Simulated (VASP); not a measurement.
# Mo (P6/mmm) in VASP: a series of runs

The runs below take Mo through single point, with PBEsol.

Everything below comes from runs of VASP 6.6.1. Logs are shortened: lines on timing, memory, paths and dates and some standing lists are left out, and cuts for length are marked.

### Step 1. The cell of the first run

The structure is hexagonal, space group P6/mmm (No. 191). The conventional cell has a = 2.736 Å, b = 2.736 Å, c = 2.632 Å, α = 90.00°, β = 90.00°, γ = 120.00°. Within 3.5 Å of Mo (site symmetry 6/mmm) lie 8 Mo at 2.63 to 2.74 Å.

This isn't the form of Mo at room conditions, which is bcc.

### Step 2. Single point, PBEsol (strain +0.000 along x and y, +0.030 along z)

Contents of INCAR:

```
SYSTEM = Mo
PREC = Accurate
ENCUT = 500
EDIFF = 1E-6
ISMEAR = 0
SIGMA = 0.15
LREAL = .False.
LASPH = .True.
NELM = 120
ALGO = Normal
ISIF = 2
LWAVE = .False.
LCHARG = .False.
GGA = PS
NBANDS = 13
GGA_COMPAT = .False.
```

Contents of KPOINTS:

```
regular mesh
0
Gamma
  18 18 18
  0 0 0
```

Contents of POSCAR:

```
Mo
1.0
    2.7355103972      0.0000000000      0.0000000000
   -1.3677551986      2.3690214963      0.0000000000
    0.0000000000      0.0000000000      2.6318361210
Mo
1
Direct
    0.0000000000      0.0000000000      0.5000000000
```

Potentials or basis: VASP PAW PBE potentials, release 64 (Mo_sv).

Run with:

```bash
> cat potpaw_PBE.64/Mo_sv/POTCAR > POTCAR
> mpirun -np 1 vasp_std > vasp.out
```

OUTCAR:

```text
SYSTEM = Mo
   PREC = Accurate
   ENCUT = 500
   EDIFF = 1E-6
   ISMEAR = 0
   LREAL = .False.
   LASPH = .True.
   NELM = 120
   ISIF = 2
   GGA = PS

 ion  position               nearest neighbor table
   1  0.000  0.000  0.500-

  LATTYP: Found a hexagonal cell.
 ALAT       =     2.7355103972
 C/A-ratio  =     0.9621005731

  Lattice vectors:

 A1 = (   2.7355103972,   0.0000000000,   0.0000000000)
 A2 = (  -1.3677551986,   2.3690214963,   0.0000000000)
 A3 = (   0.0000000000,   0.0000000000,   2.6318361210)

Analysis of symmetry for initial positions (statically):
=====================================================================
 Subroutine PRICEL returns:
 Original cell was already a primitive cell.

 Routine SETGRP: Setting up the symmetry group for a
 hexagonal supercell.

 Subroutine GETGRP returns: Found 24 space group operations
 (whereof 24 operations were pure point group operations)
 out of a pool of 24 trial point group operations.

The static configuration has the point symmetry D_6h.

Analysis of symmetry for dynamics (positions and initial velocities):
=====================================================================
 Subroutine PRICEL returns:
 Original cell was already a primitive cell.

 Routine SETGRP: Setting up the symmetry group for a
 hexagonal supercell.

 Subroutine GETGRP returns: Found 24 space group operations
 (whereof 24 operations were pure point group operations)
 out of a pool of 24 trial point group operations.

The dynamic configuration has the point symmetry D_6h.

 Subroutine INISYM returns: Found 24 space group operations
 (whereof 24 operations are pure point group operations),
 and found     1 'primitive' translations

----------------------------------------------------------------------------------------

                                     Primitive cell

  volume of cell :      17.0556

  direct lattice vectors                    reciprocal lattice vectors
     2.735510397  0.000000000  0.000000000     0.365562493  0.211057604  0.000000000
    -1.367755199  2.369021496  0.000000000     0.000000000  0.422115207  0.000000000
     0.000000000  0.000000000  2.631836121     0.000000000  0.000000000  0.379962868

  length of vectors
     2.735510397  2.735510397  2.631836121     0.422115207  0.422115207  0.379962868

  position of ions in fractional coordinates (direct lattice)
     0.000000000  0.000000000  0.500000000

  ion indices of the primitive-cell ions
   primitive index   ion index
                 1           1

----------------------------------------------------------------------------------------

 KPOINTS: regular mesh

Automatic generation of k-mesh.
 Grid dimensions read from file:
 generate k-points for:   18   18   18

 Generating k-lattice:

  Cartesian coordinates                     Fractional coordinates (reciprocal lattice)
     0.020309027  0.011725422  0.000000000     0.055555556  0.000000000  0.000000000
     0.000000000  0.023450845  0.000000000     0.000000000  0.055555556  0.000000000
     0.000000000  0.000000000  0.021109048     0.000000000  0.000000000  0.055555556

  Length of vectors
     0.023450845  0.023450845  0.021109048

  Shift w.r.t. Gamma in fractional coordinates (k-lattice)
     0.000000000  0.000000000  0.000000000

 Subroutine IBZKPT returns following result:
 ===========================================

 Found    370 irreducible k-points:

 Following reciprocal coordinates:
            Coordinates               Weight
  0.000000  0.000000  0.000000      1.000000
  0.055556  0.000000  0.000000      6.000000
  0.111111  0.000000  0.000000      6.000000
  0.166667 -0.000000  0.000000      6.000000
  0.222222  0.000000  0.000000      6.000000
  0.277778  0.000000  0.000000      6.000000
[... 16 lines left out ...]
  0.333333  0.111111  0.000000     12.000000
  0.388889  0.111111  0.000000     12.000000
 [... further k-points ...]
   k-points           NKPTS =    370   k-points in BZ     NKDIM =    370   number of bands    NBANDS=     13
   number of dos      NEDOS =    301   number of ions     NIONS =      1
   total plane-waves  NPLWV =   8000
   dimension x,y,z NGX =    20 NGY =   20 NGZ =   20
   dimension x,y,z NGXF=    40 NGYF=   40 NGZF=   40
   ions per type =               1
   NGX,Y,Z   is equivalent  to a cutoff of  12.15, 12.15, 12.63 a.u.
   NGXF,Y,Z  is equivalent  to a cutoff of  24.31, 24.31, 25.27 a.u.
 SYSTEM =  Mo
   PREC   = accura    normal or accurate (medium, high low for compatibility)
   ISTART =      0    job   : 0-new  1-cont  2-samecut
   ICHARG =      2    charge: 1-file 2-atom 10-const
   ISPIN  =      1    spin polarized calculation?
   LNONCOLLINEAR =      F non collinear calculations
   LSORBIT =      F    spin-orbit coupling
   LASPH  =      T    aspherical Exc in radial PAW
   ENCUT  =  500.0 eV  36.75 Ry    6.06 a.u.   4.99  4.99  4.80*2*pi/ulx,y,z
   NELM   =    120;   NELMIN=  2; NELMDL= -5     # of ELM steps
   EDIFF  = 0.1E-05   stopping-criterion for ELM
   LREAL  =      F    real-space projection
[... 7 lines left out ...]
   TEBEG  =    0.0;   TEEND  =   0.0 temperature during run
   PSTRESS=    0.0 pullay stress
   NELECT =      14.0000    total number of electrons
   NUPDOWN=      -1.0000    fix difference up-down
   EMIN   =  10.00;   EMAX   =-10.00  energy-range for DOS
   EFERMI =   0.00;   METHOD = LEGACY
   ISMEAR =     0;   SIGMA  =   0.15  broadening in eV -4-tet -1-fermi 0-gaus
   EFERMI_NEDOS =   21; number of points for ismear=-14 and -15
   IALGO  =     38    algorithm
   IMIX   =      4    mixing-type and parameters
     AMIX     =   0.40;   BMIX     =  1.00
     AMIX_MAG =   1.60;   BMIX_MAG =  1.00
  volume/ion in A,a.u.               =      17.06       115.10
  Fermi-wavevector in a.u.,A,eV,Ry     =   1.532835  2.896638 31.968024  2.349583
  Thomas-Fermi vector in A             =   2.639986
   LORBIT       =      0    0 simple, 1 ext, 2 COOP (PROOUT), +10 PAW based schemes
   GGA     = PS    functional components
   LHFCALC =     F    Hartree Fock is set to
   AEXX    =    0.0000 exact exchange contribution
   IVDW    =     0    specifies the selected vdW correction
   LEPSILON=     F    determine dielectric tensor
   LRPA    =     F    only Hartree local field effects (RPA)
 non-spin polarized calculation
 Gauss-broadening in eV      SIGMA  =   0.15
  energy-cutoff  :      500.00
  volume of cell :       17.06
 maximum number of plane-waves:       444
 NGX is ok and might be reduce to    20

 number of electron      14.0000003 magnetization

 Free energy of the ion-electron system (eV)
  ---------------------------------------------------
  ext. energy  EPLUGINS =         0.00000000
  ---------------------------------------------------
  free energy    TOTEN  =       -10.82693066 eV

  energy without entropy =      -10.81805551  energy(sigma->0) =      -10.82249309

 E-fermi :  11.0731     XC(G=0): -12.9510

 val. band max:       11.0368053394   @ k =   0.2778   0.0556   0.5000
 cond. band min:      11.0819051997   @ k =   0.2778   0.1111   0.3333
 fundamental gap:      0.0450998604
 Fermi energy:        11.0731145839

 k-point     1 :       0.0000    0.0000    0.0000
  band No.  band energies     occupation
      1     -49.9349      2.00000
      2     -23.3718      2.00000
      3     -23.2419      2.00000
      4     -23.2419      2.00000
      5       4.2672      2.00000
      6       6.8825      2.00000
      7      10.1817      2.00000
      8      10.1817      2.00000
      9      14.8618      0.00000
     10      14.8618      0.00000
     11      24.1805      0.00000
     12      25.7328      0.00000
     13      31.5884      0.00000

 k-point     2 :       0.0556    0.0000    0.0000
  band No.  band energies     occupation
      1     -49.9282      2.00000
      2     -23.3670      2.00000
      3     -23.2861      2.00000
      4     -23.2517      2.00000
      5       4.3874      2.00000
      6       6.9386      2.00000
      7      10.0610      2.00000
      8      10.2931      2.00000
      9      14.7173      0.00000
     10      14.8391      0.00000
     11      24.4558      0.00000
     12      25.9878      0.00000
     13      30.7789      0.00000

 k-point     3 :       0.1111    0.0000    0.0000
  band No.  band energies     occupation
      1     -49.9091      2.00000
      2     -23.4123      2.00000
      3     -23.3531      2.00000
      4     -23.2801      2.00000
      5       4.7295      2.00000
      6       7.1011      2.00000
      7       9.7523      2.00000
      8      10.6226      1.99998
      9      14.3294      0.00000
     10      14.7743      0.00000
     11      25.1962      0.00000
     12      26.6988      0.00000
     13      29.3018      0.00000

 k-point     4 :       0.1667   -0.0000    0.0000
  band No.  band energies     occupation
      1     -49.8796      2.00000
      2     -23.6025      2.00000
      3     -23.3318      2.00000
      4     -23.3232      2.00000
      5       5.2347      2.00000
      6       7.3371      2.00000
      7       9.4042      2.00000
      8      11.1562      0.43322
      9      13.7988      0.00000
     10      14.6768      0.00000
     11      25.9887      0.00000
     12      27.7346      0.00000
     13      28.0291      0.00000

 k-point     5 :       0.2222    0.0000    0.0000
  band No.  band energies     occupation
      1     -49.8432      2.00000
      2     -23.8310      2.00000
      3     -23.3757      2.00000
      4     -23.3055      2.00000
      5       5.7984      2.00000
      6       7.5295      2.00000
      7       9.2739      2.00000
      8      11.8686      0.00000
      9      13.2248      0.00000
     10      14.5597      0.00000
     11      25.4379      0.00000
     12      28.2499      0.00000
     13      28.6555      0.00000

 k-point     6 :       0.2778    0.0000    0.0000
  band No.  band energies     occupation
      1     -49.8041      2.00000
      2     -24.0687      2.00000
      3     -23.4310      2.00000
      4     -23.2774      2.00000
      5       6.2624      2.00000
      6       7.5552      2.00000
      7       9.6272      2.00000
      8      12.6817      0.00000
      9      12.7187      0.00000
     10      14.4382      0.00000
     11      24.1456      0.00000
     12      27.5911      0.00000
     13      28.9570      0.00000

 k-point     7 :       0.3333   -0.0000    0.0000
  band No.  band energies     occupation
      1     -49.7671      2.00000
      2     -24.2873      2.00000
      3     -23.4826      2.00000
      4     -23.2509      2.00000
      5       6.4356      2.00000
      6       7.6314      2.00000
      7      10.3600      2.00000
      8      12.2191      0.00000
      9      13.6410      0.00000
     10      14.3267      0.00000
     11      22.9316      0.00000
     12      26.5259      0.00000
     13      28.8911      0.00000
[... 193 lines left out ...]
 k-point    20 :       0.1667    0.1111    0.0000
  band No.  band energies     occupation
      1     -49.8289      2.00000
      2     -23.8874      2.00000
      3     -23.4297      2.00000
      4     -23.2952      2.00000
      5       6.0983      2.00000
      6       7.7846      2.00000
      7       8.8132      2.00000
      8      12.3673      0.00000
      9      13.0930      0.00000
     10      14.4154      0.00000
     11      25.5419      0.00000
     12      26.4136      0.00000
     13      29.5056      0.00000

 k-point    21 :       0.2222    0.1111    0.0000
  band No.  band energies     occupation
      1     -49.7921      2.00000
      2     -24.0920      2.00000
      3     -23.5009      2.00000
      4     -23.2688      2.00000
      5       6.6179      2.00000
      6       7.8036      2.00000
      7       9.0293      2.00000
      8      12.6358      0.00000
      9      13.3057      0.00000
     10      14.2468      0.00000
     11      24.1517      0.00000
     12      25.8375      0.00000
     13      30.3470      0.00000

 k-point    22 :       0.2778    0.1111    0.0000
  band No.  band energies     occupation
      1     -49.7573      2.00000
      2     -24.2806      2.00000
      3     -23.5675      2.00000
      4     -23.2439      2.00000
      5       6.8827      2.00000
      6       7.7559      2.00000
      7       9.7083      2.00000
      8      12.2421      0.00000
      9      14.0914      0.00000
     10      14.3014      0.00000
     11      22.8647      0.00000
     12      25.0578      0.00000
     13      29.3872      0.00000

 k-point    23 :       0.3333    0.1111    0.0000
  band No.  band energies     occupation
      1     -49.7288      2.00000
      2     -24.4320      2.00000
      3     -23.6214      2.00000
      4     -23.2235      2.00000
      5       6.8200      2.00000
      6       7.9341      2.00000
      7      10.5020      2.00000
      8      11.9420      0.00000
      9      13.9671      0.00000
     10      15.2349      0.00000
     11      21.7820      0.00000
     12      24.2374      0.00000
     13      28.5045      0.00000

 k-point    24 :       0.3889    0.1111    0.0000
  band No.  band energies     occupation
      1     -49.7100      2.00000
      2     -24.5298      2.00000
      3     -23.6563      2.00000
      4     -23.2101      2.00000
      5       6.6974      2.00000
      6       8.1248      2.00000
      7      11.1496      0.47066
      8      11.7547      0.00000
      9      13.8872      0.00000
     10      15.9354      0.00000
     11      21.0226      0.00000
     12      23.5772      0.00000
     13      27.9666      0.00000

 [... further k-points ...]

------------------------ aborting loop because EDIFF is reached ----------------------------------------

  FORCE on cell =-STRESS in cart. coord.  units (eV):
  Direction    XX          YY          ZZ          XY          YZ          ZX
  --------------------------------------------------------------------------------------
  -------------------------------------------------------------------------------------
  Total       -0.3878817     -0.3878817     -2.0308249      0.0000000      0.0000000      0.0000000
  in kB      -36.4370855    -36.4370855   -190.7729695      0.0000000      0.0000000      0.0000000
  external PRESSURE =     -87.8823802 kB  Pullay stress =       0.0000000 kB

 VOLUME and BASIS-vectors are now :
 -----------------------------------------------------------------------------
  energy-cutoff  :      500.00
  volume of cell :       17.06
      direct lattice vectors                 reciprocal lattice vectors
     2.735510397  0.000000000  0.000000000     0.365562493  0.211057604  0.000000000
    -1.367755199  2.369021496  0.000000000     0.000000000  0.422115207  0.000000000
     0.000000000  0.000000000  2.631836121     0.000000000  0.000000000  0.379962868

 POSITION                                       TOTAL-FORCE (eV/Angst)
 -----------------------------------------------------------------------------------
      0.00000      0.00000      1.31592         0.000000      0.000000      0.000000
 -----------------------------------------------------------------------------------
    total drift:                               -0.000000      0.000000     -0.000000

  FREE ENERGIE OF THE ION-ELECTRON SYSTEM (eV)
  ---------------------------------------------------
  free  energy   TOTEN  =       -10.8269306642 eV

  energy  without entropy=      -10.8180555095  energy(sigma->0) =      -10.82249309
```

Wall time 40 s (1 thread of Intel Xeon 8481C, shared host); peak memory 0.18 GiB.

What came out:

* Free energy: -10.8269 eV
* Pressure: -8.8 GPa
* Band gap on the k mesh: zero (bands 7 and 8 overlap by 1.59 eV)

Caveat: the cell differs from its parent crystal (strain +0.000 along x and y, +0.030 along z); the stress differs along the axes, from -19 to -4 GPa; the PAW data sets were made with another functional, which shifts forces and pressure a little.

### Step 3. Single point, PBEsol (strain -0.030 along x and y, +0.000 along z)

Contents of INCAR:

```
SYSTEM = Mo
PREC = Accurate
ENCUT = 500
EDIFF = 1E-6
ISMEAR = 0
SIGMA = 0.15
LREAL = .FALSE.
LASPH = .TRUE.
NELM = 120
ALGO = Normal
ISIF = 2
LWAVE = .FALSE.
LCHARG = .FALSE.
GGA = PS
NBANDS = 13
GGA_COMPAT = .FALSE.
```

Contents of KPOINTS:

```
Automatic mesh
0
G
  18 18 18
  0 0 0
```

Contents of POSCAR:

```
Mo
1.0
    2.6534450853      0.0000000000      0.0000000000
   -1.3267225426      2.2979508514      0.0000000000
    0.0000000000      0.0000000000      2.5551807000
Mo
1
Direct
    0.0000000000      0.0000000000      0.5000000000
```

Potentials or basis: VASP PAW PBE potentials, release 64 (Mo_sv).

Run with:

```bash
> cat potpaw_PBE.64/Mo_sv/POTCAR > POTCAR
> mpirun -np 1 vasp_std > vasp.out
```

Wall time 49 s (1 thread of Intel Xeon 8481C, shared host); peak memory 0.18 GiB.

It converged, with:

* Free energy: -10.8175 eV
* Pressure: 12.1 GPa
* Band gap on the k mesh: zero (bands 7 and 8 overlap by 1.95 eV)

Stress tensor (GPa, compression positive):
```
18.90  0.00  0.00
 0.00 18.90  0.00
 0.00  0.00 -1.52
```

Levels at points of the mesh, in eV from the Fermi level:
```csv
k point,band 5,band 6,band 7,band 8,band 9,band 10
"(0.00, 0.00, 0.00)",-7.07,-4.67,-1.02,-1.02,4.34,4.34
"(0.50, 0.00, 0.00)",-5.41,-3.15,0.53,1.31,3.52,5.02
"(0.00, 0.00, 0.50)",-4.11,-0.25,-0.25,-0.22,1.15,1.15
"(0.50, 0.00, 0.50)",-5.83,-3.98,-0.31,5.34,6.35,6.41
```

Caveat: the cell differs from its parent crystal (strain -0.030 along x and y, +0.000 along z); the stress differs along the axes, from -2 to 19 GPa; the PAW data sets were made with another functional, which shifts forces and pressure a little.

### Step 4. Single point, PBEsol (strain +0.015 along x and y, +0.030 along z)

Contents of INCAR:

```
PREC     = Accurate       # precision mode
ENCUT    = 500            # plane-wave cutoff, eV
EDIFF    = 1E-6           # SCF threshold, eV
ISMEAR   = 0              # smearing method
SIGMA    = 0.15           # smearing width, eV
LREAL    = F              # projectors in reciprocal space
LASPH    = T              # aspherical terms in the spheres
NELM     = 120            # most SCF steps
ALGO     = Normal         # electronic algorithm
ISIF     = 2              # what is computed and relaxed
LWAVE    = F              # write WAVECAR
LCHARG   = T              # write CHGCAR
GGA      = PS             # functional
LELF     = T              # ELF
LVHAR    = T            
NBANDS   = 13             # bands
GGA_COMPAT= F
```

Contents of KPOINTS:

```
regular mesh
0
Gamma
  18 18 18
```

Contents of POSCAR:

```
Mo
1.0
    2.7765430532      0.0000000000      0.0000000000
   -1.3882715266      2.4045568187      0.0000000000
    0.0000000000      0.0000000000      2.6318361210
Mo
1
Direct
    0.0000000000      0.0000000000      0.5000000000
```

Run with:

```bash
> cat potpaw_PBE.64/Mo_sv/POTCAR > POTCAR
> mpirun -np 1 vasp_std > vasp.out
```

Run time: 29 s. Hardware: 1 thread of Intel Xeon 8481C, shared host; peak memory 0.18 GiB.

The run converged. Its results:

- Free energy: -10.8032 eV
- Pressure: -14.3 GPa
- Band gap on the k mesh: zero (bands 7 and 8 overlap by 1.54 eV)

Stress tensor (GPa, compression positive):
```
-10.97   0.00   0.00
  0.00 -10.97   0.00
  0.00   0.00 -20.95
```

Levels at points of the mesh, in eV from the Fermi level:
```csv
k point,band 5,band 6,band 7,band 8,band 9,band 10
"(0.00, 0.00, 0.00)",-6.66,-4.02,-0.83,-0.83,3.70,3.70
"(0.50, 0.00, 0.00)",-4.65,-2.91,0.71,0.93,3.06,4.15
"(0.00, 0.00, 0.50)",-3.75,-0.18,-0.13,-0.13,0.86,0.86
"(0.50, 0.00, 0.50)",-4.92,-3.30,-0.32,4.44,5.44,6.06
```

Caveat: the cell differs from its parent crystal (strain +0.015 along x and y, +0.030 along z); the stress differs along the axes, from -21 to -11 GPa; the PAW data sets were made with another functional, which shifts forces and pressure a little.

### Step 5. Summary

```tsv
cell	gap on the mesh (eV)	pressure (GPa)
a = 2.736, b = 2.736, c = 2.632 Å, angles 90.0, 90.0, 120.0°, 1 atom	none	-8.8
a = 2.653, b = 2.653, c = 2.555 Å, angles 90.0, 90.0, 120.0°, 1 atom	none	12.1
a = 2.777, b = 2.777, c = 2.632 Å, angles 90.0, 90.0, 120.0°, 1 atom	none	-14.3
```

Alike in all rows: task single point; level PBEsol; potentials or basis VASP PAW PBE potentials, release 64 (Mo_sv); no spin polarisation; k mesh 18 × 18 × 18; cutoff (eV) 500; smearing gaussian 0.15 eV.

Caveats: the PAW data sets were made with another functional, which shifts forces and pressure a little; the stress differs along the axes, from -19 to -4 GPa (at least some runs); the stress differs along the axes, from -2 to 19 GPa (at least some runs); the stress differs along the axes, from -21 to -11 GPa (at least some runs).

Absolute energies hang on the potentials; compare differences alone.

The gap in the log of VASP goes by the Fermi energy; the results here count the filled bands.